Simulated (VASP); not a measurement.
# GaAs (F-43m) in VASP: notebook, part 2 of 2

VASP 6.6.1. Earlier steps stand in the parts before.

### Step 3. Elastic constants, PBEsol

This run uses another cell than the first one, of 18.54 Å³/atom.

INCAR reads:

```
SYSTEM = GaAs
ALGO     = Normal         ! electronic algorithm
EDIFF    = 1E-8           ! SCF threshold, eV
ENCUT    = 600            ! plane-wave cutoff, eV
GGA      = PS             ! functional
IBRION   = 6              ! ionic algorithm
ISIF     = 3              ! what is computed and relaxed
ISMEAR   = 0              ! smearing method
LASPH    = .True.         ! aspherical terms in the spheres
LCHARG   = .False.        ! write CHGCAR
LREAL    = .False.        ! projectors in reciprocal space
LWAVE    = .False.        ! write WAVECAR
NBANDS   = 16             ! bands
NELM     = 80             ! most SCF steps
NFREE    = 2            
NSW      = 1              ! ionic steps
POTIM    = 0.015          ! step
PREC     = Accurate       ! precision mode
SIGMA    = 0.01           ! smearing width, eV
```

KPOINTS reads:

```
k-points
0
Gamma
  12 12 12
  0 0 0
```

POSCAR reads:

```
GaAs
1.0
    0.0000000000      2.6465263378      2.6465263378
    2.6465263378      0.0000000000      2.6465263378
    2.6465263378      2.6465263378      0.0000000000
Ga As
1 1
Direct
    0.0000000000      0.0000000000      0.0000000000
    0.7500000000      0.7500000000      0.7500000000
```

Potentials or basis: VASP PAW PBE potentials, release 64 (Ga_d, As).

Run with:

```sh
$ cat potpaw_PBE.64/Ga_d/POTCAR potpaw_PBE.64/As/POTCAR > POTCAR
$ mpirun -np 1 vasp_std > vasp.out
```

OUTCAR:

```text
SYSTEM = GaAs
   EDIFF = 1E-8
   ENCUT = 600
   GGA = PS
   IBRION = 6
   ISIF = 3
   ISMEAR = 0
   LASPH = .True.
   LREAL = .False.
   NELM = 80
   NFREE = 2
   NSW = 1
   POTIM = 0.015
   PREC = Accurate

 ion  position               nearest neighbor table
   1  0.000  0.000  0.000-   2 2.29   2 2.29   2 2.29   2 2.29
   2  0.750  0.750  0.750-   1 2.29   1 2.29   1 2.29   1 2.29

  LATTYP: Found a face centered cubic cell.
 ALAT       =     5.2930526756

  Lattice vectors:

 A1 = (   0.0000000000,   2.6465263378,   2.6465263378)
 A2 = (   2.6465263378,   0.0000000000,   2.6465263378)
 A3 = (   2.6465263378,   2.6465263378,   0.0000000000)
[... 880 lines left out ...]
          X           Y           Z          XY          YZ          ZX
  --------------------------------------------------------------------------------
  x     0.00000     0.00000     0.00000     0.00000   -16.84730     0.00000
  y     0.00000     0.00000     0.00000     0.00000     0.00000   -16.84730
  z     0.00000     0.00000     0.00000   -16.84730     0.00000     0.00000

 INTERNAL STRAIN TENSOR FOR ION    2 for displacements in x,y,z  (eV/Angst):
          X           Y           Z          XY          YZ          ZX
  --------------------------------------------------------------------------------
  x     0.00000     0.00000     0.00000     0.00000    16.83424     0.00000
  y    -0.00000    -0.00000    -0.00000     0.00000     0.00000    16.83424
  z     0.00000     0.00000     0.00000    16.83424     0.00000     0.00000

 Eigenvectors and eigenvalues of the dynamical matrix
 ----------------------------------------------------

   1 f  =   10.017186 THz    62.939838 2PiTHz  334.137368 cm-1    41.427735 meV
             X         Y         Z           dx          dy          dz
      0.000000  0.000000  0.000000    -0.698763    0.173292    0.000000
      3.969790  3.969790  3.969790     0.673640   -0.167061    0.000000
[... 21 lines left out ...]
   6 f/i=    0.003293 THz     0.020690 2PiTHz    0.109841 cm-1     0.013619 meV
             X         Y         Z           dx          dy          dz
      0.000000  0.000000  0.000000    -0.014190   -0.691959    0.051882
      3.969790  3.969790  3.969790    -0.014719   -0.717765    0.053817

--------------------------------------------------------------------------------------------------------

 ELASTIC MODULI CONTR FROM IONIC RELAXATION (kBar)
 Direction    XX          YY          ZZ          XY          YZ          ZX
 --------------------------------------------------------------------------------
 XX          -0.0000     -0.0000     -0.0000      0.0000      0.0000      0.0000
 YY          -0.0000     -0.0000     -0.0000      0.0000      0.0000      0.0000
 ZZ          -0.0000     -0.0000     -0.0000      0.0000      0.0000      0.0000
 XY           0.0000      0.0000      0.0000   -826.6355     -0.0000      0.0000
 YZ           0.0000      0.0000      0.0000     -0.0000   -826.6355     -0.0000
 ZX           0.0000      0.0000      0.0000      0.0000     -0.0000   -826.6355
 --------------------------------------------------------------------------------

 TOTAL ELASTIC MODULI (kBar)
 Direction    XX          YY          ZZ          XY          YZ          ZX
 --------------------------------------------------------------------------------
 XX        1747.6459   1197.8897   1197.8897      0.0000      0.0000      0.0000
 YY        1197.8897   1747.6459   1197.8897      0.0000      0.0000      0.0000
 ZZ        1197.8897   1197.8897   1747.6459      0.0000     -0.0000      0.0000
 XY           0.0000      0.0000      0.0000    608.4272     -0.0000      0.0000
 YZ           0.0000      0.0000     -0.0000     -0.0000    608.4272     -0.0000
 ZX           0.0000      0.0000      0.0000      0.0000     -0.0000    608.4272
 --------------------------------------------------------------------------------
```

OSZICAR:

```text
N       E                     dE             d eps       ncg     rms          rms(c)
DAV:   1     0.879387645146E+02    0.87939E+02   -0.96538E+03  2376   0.180E+03
DAV:   2    -0.208669980340E+01   -0.90025E+02   -0.85939E+02  2632   0.342E+02
[... 189 lines left out ...]
DAV:   1    -0.860767146119E+01    0.44432E-03   -0.23586E-01  9288   0.213E+00    0.148E-01
DAV:   2    -0.860822191661E+01   -0.55046E-03   -0.81067E-03 11456   0.613E-01    0.764E-02
DAV:   3    -0.860811616385E+01    0.10575E-03   -0.15509E-04 10776   0.159E-01    0.153E-02
DAV:   4    -0.860811580749E+01    0.35637E-06   -0.21129E-05 11232   0.394E-02    0.425E-03
DAV:   5    -0.860811559556E+01    0.21193E-06   -0.16514E-06 10440   0.114E-02    0.723E-04
DAV:   6    -0.860811562187E+01   -0.26314E-07   -0.18763E-07 11616   0.336E-03    0.521E-04
DAV:   7    -0.860811562162E+01    0.25557E-09   -0.43569E-09  7328   0.607E-04
  17 F= -.86081156E+01 E0= -.86081156E+01  d E =-.210494E-31
```

It took 60 min on 1 thread of Intel Xeon 8259CL, shared host; peak memory 0.66 GiB.

What came out:

```yaml
Elastic_constants_C11_C12_C44: 197, 142, 61 GPa
Voigt_bulk_modulus: 160 GPa
Highest_phonon_frequency_at_Γ_LO-TO_splitting_left_out: 334 cm⁻¹
```

Phonon frequencies in cm⁻¹ (negative: imaginary):
```tsv
q point	frequencies
(0.000, 0.000, 0.000)	0 0 0 334 334 334
```

Elastic tensor in Voigt notation (GPa, in the Cartesian axes of the cell as first typed):
```
197 142 142   0   0   0
142 197 142   0   0   0
142 142 197   0   0   0
  0   0   0  61   0   0
  0   0   0   0  61   0
  0   0   0   0   0  61
```

Clamped-ion elastic tensor (GPa):
```
197 142 142   0   0   0
142 197 142   0   0   0
142 142 197   0   0   0
  0   0   0 144   0   0
  0   0   0   0 144   0
  0   0   0   0   0 144
```

Pressure term: the cell is under a pressure of 22.3 GPa, the mean of the first three numbers on the first "in kB" line of OUTCAR. VASP's IBRION = 6 tables leave the pressure out of the nine constants of the upper-left block (C11, C12, …, C33). This is a convention, and it matters only for a stressed cell: the moduli and the test of stability need the slopes of stress against strain, which include it. So 22.3 GPa was added to those nine, and the others, such as C44, are unchanged. That makes C11 197 GPa in place of 175, and the Voigt bulk modulus 160 GPa in place of 138. The table in the OUTCAR excerpt is as VASP printed it.

Caveat: the cell is under stress, which shifts elastic constants; the PAW data sets were made with another functional, which shifts forces and pressure a little.

### Step 4. Vibrations by perturbation theory, PBEsol

This run uses another cell than the first one, of 23.78 Å³/atom.

INCAR reads:

```
ALGO     = Normal         # electronic algorithm
EDIFF    = 1E-8           # SCF threshold, eV
ENCUT    = 520            # plane-wave cutoff, eV
GGA      = PS             # functional
IBRION   = 8              # ionic algorithm
ISIF     = 2              # what is computed and relaxed
ISMEAR   = 0              # smearing method
LASPH    = True           # aspherical terms in the spheres
LCHARG   = True           # write CHGCAR
LREAL    = False          # projectors in reciprocal space
LWAVE    = False          # write WAVECAR
NELM     = 80             # most SCF steps
NSW      = 1              # ionic steps
PREC     = Accurate       # precision mode
SIGMA    = 0.01           # smearing width, eV
```

KPOINTS reads:

```
k-points
0
Gamma
  10 10 10
```

POSCAR reads:

```
GaAs
1.0
    0.0000000000      2.8757276588      2.8757276588
    2.8757276588      0.0000000000      2.8757276588
    2.8757276588      2.8757276588      0.0000000000
Ga As
1 1
Direct
    0.0000000000      0.0000000000      0.0000000000
    0.7500000000      0.7500000000      0.7500000000
```

Potentials or basis: VASP PAW PBE potentials, release 64 (Ga_d, As).

Run with:

```sh
$ cat potpaw_PBE.64/Ga_d/POTCAR potpaw_PBE.64/As/POTCAR > POTCAR
$ mpirun -np 1 vasp_std > vasp.out
```

OUTCAR:

```text
EDIFF = 1E-8
   ENCUT = 520
   GGA = PS
   IBRION = 8
   ISIF = 2
   ISMEAR = 0
   LASPH = True
   LREAL = False
   NELM = 80
   NSW = 1
   PREC = Accurate

 ion  position               nearest neighbor table
   1  0.000  0.000  0.000-   2 2.49   2 2.49   2 2.49   2 2.49
   2  0.750  0.750  0.750-   1 2.49   1 2.49   1 2.49   1 2.49

  LATTYP: Found a face centered cubic cell.
 ALAT       =     5.7514553176

  Lattice vectors:

 A1 = (   0.0000000000,   2.8757276588,   2.8757276588)
[... 638 lines left out ...]
               1X          1Y          1Z          2X          2Y          2Z
  1X    -8.137754   -0.000000    0.000000    8.137754    0.000000   -0.000000
  1Y    -0.000000   -8.137754   -0.000000    0.000000    8.137754    0.000000
  1Z     0.000000   -0.000000   -8.137754   -0.000000    0.000000    8.137754
  2X     8.173124    0.000000    0.000000   -8.173124    0.000000    0.000000
  2Y     0.000000    8.173124    0.000000    0.000000   -8.173124    0.000000
  2Z     0.000000    0.000000    8.173124    0.000000    0.000000   -8.173124

 Eigenvectors and eigenvalues of the dynamical matrix
 ----------------------------------------------------

   1 f  =    7.428767 THz    46.676318 2PiTHz  247.796985 cm-1    30.722897 meV
             X         Y         Z           dx          dy          dz
      0.000000  0.000000  0.000000    -0.000000    0.000000    0.718950
      4.313591  4.313591  4.313591     0.000000    0.000000   -0.695062
[... 21 lines left out ...]
   6 f/i=    0.008050 THz     0.050581 2PiTHz    0.268524 cm-1     0.033293 meV
             X         Y         Z           dx          dy          dz
      0.000000  0.000000  0.000000    -0.005128   -0.033435   -0.694239
      4.313591  4.313591  4.313591    -0.005305   -0.034584   -0.718098

--------------------------------------------------------------------------------------------------------

 ELASTIC MODULI CONTR FROM IONIC RELAXATION (kBar)
 Direction    XX          YY          ZZ          XY          YZ          ZX
 --------------------------------------------------------------------------------
 XX          -0.0000      0.0000      0.0000     -0.0000      0.0000     -0.0000
 YY           0.0000     -0.0000      0.0000      0.0000     -0.0000     -0.0000
 ZZ           0.0000      0.0000     -0.0000      0.0000      0.0000      0.0000
 XY          -0.0000      0.0000      0.0000   -113.5723      0.0000      0.0000
 YZ           0.0000     -0.0000      0.0000      0.0000   -113.5723      0.0000
 ZX          -0.0000     -0.0000      0.0000      0.0000      0.0000   -113.5723
 --------------------------------------------------------------------------------
```

OSZICAR:

```text
N       E                     dE             d eps       ncg     rms          rms(c)
DAV:   1     0.783481748040E+02    0.78348E+02   -0.91332E+03  1238   0.185E+03
DAV:   2    -0.301050973557E+01   -0.81359E+02   -0.78481E+02  1322   0.318E+02
DAV:   3    -0.915017494095E+01   -0.61397E+01   -0.61046E+01  1567   0.750E+01
DAV:   4    -0.925434465266E+01   -0.10417E+00   -0.10412E+00  1363   0.110E+01
[... 45 lines left out ...]
RMM:   7    -0.436546954625E-01   -0.13910E-06   -0.30224E-08  8690   0.227E-03    0.243E-04
RMM:   8    -0.436540336430E-01    0.66182E-06    0.65688E-09  8379   0.909E-04    0.445E-05
RMM:   9    -0.436538258491E-01    0.20779E-06   -0.33613E-09  8659   0.297E-04    0.145E-05
RMM:  10    -0.436537496991E-01    0.76150E-07   -0.52049E-09  8697   0.114E-04    0.448E-06
RMM:  11    -0.436537512502E-01   -0.15511E-08    0.10883E-09  8814   0.398E-05    0.277E-06
 Linear response finished
```

It took 12 min on 1 thread of Intel Xeon 8259CL, shared host; peak memory 0.4 GiB.

What came out:

| Quantity | Value |
| --- | --- |
| Highest phonon frequency at Γ, LO-TO splitting left out | 248 cm⁻¹ |

Phonon frequencies in cm⁻¹ (negative: imaginary):
| q point | frequencies |
| --- | --- |
| (0.000, 0.000, 0.000) | 0 0 0 248 248 248 |

Caveat: the cell stands under pressure or tension, which shifts response properties; the PAW data sets were made with another functional, which shifts forces and pressure a little.
